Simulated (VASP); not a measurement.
Here is a VASP 6.6.1 calculation.

The input INCAR:

```
PREC = Accurate ; ENCUT = 500
EDIFF = 1E-6 ; ISMEAR = -1
SIGMA = 0.1 ; LREAL = False
LASPH = True ; NELM = 120
ALGO = Normal ; ISIF = 2
LWAVE = False ; LCHARG = False
GGA = PE ; NBANDS = 12
GGA_COMPAT = False
```

Contents of KPOINTS:

```
regular mesh
0
Gamma
  19 19 19
```

File POSCAR:

```
Ag
1.0
    0.0000000000      1.7376520968      1.7376520968
    1.7376520968      0.0000000000      1.7376520968
    1.7376520968      1.7376520968      0.0000000000
Ag
1
Direct
    0.0000000000      0.0000000000      0.0000000000
```

Potentials or basis: VASP PAW PBE potentials, release 64 (Ag).

The run is started by

```console
$ cat potpaw_PBE.64/Ag/POTCAR > POTCAR
$ mpirun -np 1 vasp_std > vasp.out
```

**Question.** What does it give for the pressure?

**Answer.** 214.4 GPa.

**Question.** What does it give for the band gap on the k mesh?

**Answer.** Zero (an odd number of electrons rules out a gap without spin polarisation).

Caveat: the cell stands under pressure.

The PBE single point behind this took 24 s of wall time on one MPI rank of AMD EPYC 7R43 (Zen 3). The host was shared with other jobs, which can slow a run.
